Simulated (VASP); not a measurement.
Set up this calculation in VASP 6.6.1, as the native input.

- Task: single point
- Functional: PBEsol
- Potentials or basis: VASP PAW PBE potentials, release 64 (Ac, Se)
- Cutoff: 520 eV
- k mesh: 8 × 8 × 8
- Occupations: gaussian, width 0.05 eV
- Spin: no spin polarisation
- Dipole correction: no
- Further INCAR settings: ALGO = Normal; EDIFF = 1e-07; NBANDS = 16

The structure of AcSe lies in POSCAR:

```
AcSe
1.0
    3.7793332923      0.0000000000      0.0000000000
    0.0000000000      3.7793332923      0.0000000000
    0.0000000000      0.0000000000      3.7793332923
Ac Se
1 1
Direct
    0.0000000000      0.0000000000      0.0000000000
    0.5000000000      0.5000000000      0.5000000000
```

The input as run:

INCAR

```
PREC = Accurate ; ENCUT = 520
EDIFF = 1E-7 ; ISMEAR = 0
SIGMA = 0.05 ; LREAL = False
LASPH = True ; NELM = 100
ALGO = Normal ; ISIF = 2
LWAVE = False ; LCHARG = True
GGA = PS ; LELF = True
LVHAR = True ; NBANDS = 16
```

KPOINTS

```
regular mesh
0
Gamma
  8 8 8
```

Potentials or basis: VASP PAW PBE potentials, release 64 (Ac, Se).

The run is started by

```sh
$ cat potpaw_PBE.64/Ac/POTCAR potpaw_PBE.64/Se/POTCAR > POTCAR
$ mpirun -np 1 vasp_std > vasp.out
```

Results of the run:

```yaml
Pressure: 0.1 GPa
Band_gap_on_the_k_mesh: zero (an odd number of electrons rules out a gap without spin polarisation)
```

Caveat: the PAW data sets were made with another functional, which shifts forces and pressure a little; spin-orbit coupling is left out, which moves the levels of the heavy elements; an odd number of electrons without spin polarisation forces a metal; a magnetic or distorted state may lie lower.

Run time: 26 s on 1 thread of Intel(R) Xeon(R) Platinum 8259CL CPU @ 2.50GHz (Skylake/Cascade Lake), on a shared host, peak memory 0.19 GiB.
